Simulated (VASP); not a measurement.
A run of VASP 6.6.1 is set up as follows.

File INCAR:

```
SYSTEM = Ni
ALGO     = Normal         ! electronic algorithm
EDIFF    = 1E-7           ! SCF threshold, eV
ENCUT    = 520            ! plane-wave cutoff, eV
GGA      = RE             ! functional
ISIF     = 2              ! what is computed and relaxed
ISMEAR   = -1             ! smearing method
LASPH    = .True.         ! aspherical terms in the spheres
LCHARG   = .False.        ! write CHGCAR
LREAL    = .False.        ! projectors in reciprocal space
LWAVE    = .False.        ! write WAVECAR
NBANDS   = 11             ! bands
NELM     = 80             ! most SCF steps
PREC     = Accurate       ! precision mode
SIGMA    = 0.1            ! smearing width, eV
```

Contents of KPOINTS:

```
k-points
0
Gamma
  15 15 15
  0 0 0
```

Contents of POSCAR:

```
Ni
1.0
    2.2468877504      0.0000000000      0.0000000000
    0.0000000000      2.2468877504      0.0000000000
    0.0000000000      0.0000000000      2.2468877504
Ni
1
Direct
    0.0000000000      0.0000000000      0.0000000000
```

Potentials or basis: VASP PAW PBE potentials, release 64 (Ni).

The run is started by

```sh
$ cat potpaw_PBE.64/Ni/POTCAR > POTCAR
$ mpirun -np 1 vasp_std > vasp.out
```

Estimate the pressure.

22.9 GPa.

What does it give for the band gap on the k mesh?

Zero (band 5 reaches 9.77 eV, above the bottom of band 6 at 8.41 eV).

Caveat: the PAW data sets were made with another functional, which shifts forces and pressure a little; the run has no spin polarisation. Spin polarisation is off, so any magnetic state and its effect on volume and gap are missing.

Cost: the revPBE single point behind this took 11 s (wall time) on one MPI rank of Intel Xeon Platinum 8259CL (Skylake/Cascade Lake). The host was shared, so the time is rough.
